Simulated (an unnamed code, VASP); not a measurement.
## MnO: VASP beside the unnamed code

```
Mn O
1.0
     0.00000    2.22391    2.22391
     2.22391    0.00000    2.22391
     2.22391    2.22391    0.00000
Mn O
1 1
Direct
  0.00000 0.00000 0.00000
  0.50000 0.50000 0.50000
```

Alike in both runs: functional r2SCAN; k mesh 10 × 10 × 10; occupations fermi-dirac, width 0.05 eV; collinear spin; Hubbard terms Mn d U = 5.0 eV.

|  | VASP | unnamed code |
| --- | --- | --- |
| version | VASP 6.6.1 | unnamed code |
| potentials or method | VASP PAW PBE potentials, release 64 (Mn_sv, O) | unnamed-code PAW |
| plane-wave cutoff (eV) | 770 | 500 |
| valence electrons in the cell | 21 | 21 |
| task | single point | band structure |

|  | VASP | unnamed code | unnamed code less VASP |
| --- | --- | --- | --- |
| gap on the k mesh at the Fermi level (eV) | 1.08 | 0.92 | -0.159 |
| least direct gap on the mesh (eV) | 3.25 | 3.08 | -0.173 |
| pressure (GPa) | 2.2 | 5.8 | +3.61 |
| net moment per atom (μB) | 2.50 | 2.50 | 0.000 |
| size of the moment on the site where the two differ most (μB) | 4.61 | 4.35 | -0.264 |

VASP's potentials were made for PBE, not for r2SCAN. Site moments also hang on the region over which each program counts them. The programs project onto different local orbitals, so the same U acts differently, and such runs can settle in different states.

Noted on the unnamed code's run: the magnetic or orbital state may not be the lowest.

How long it took:

- unnamed code: 5.5 s of wall time on 2 threads of an Arm Neoverse V2, started by `dft run input.yaml --threads 2 --pin off --max-ram 5632MiB --backend cpu --events-out ev --progress --plain --runs-dir out`.

Each time is that of a single run on a host shared with other jobs, which can slow it. A run may also have computed things that aren't shown. The unnamed code was a development build.
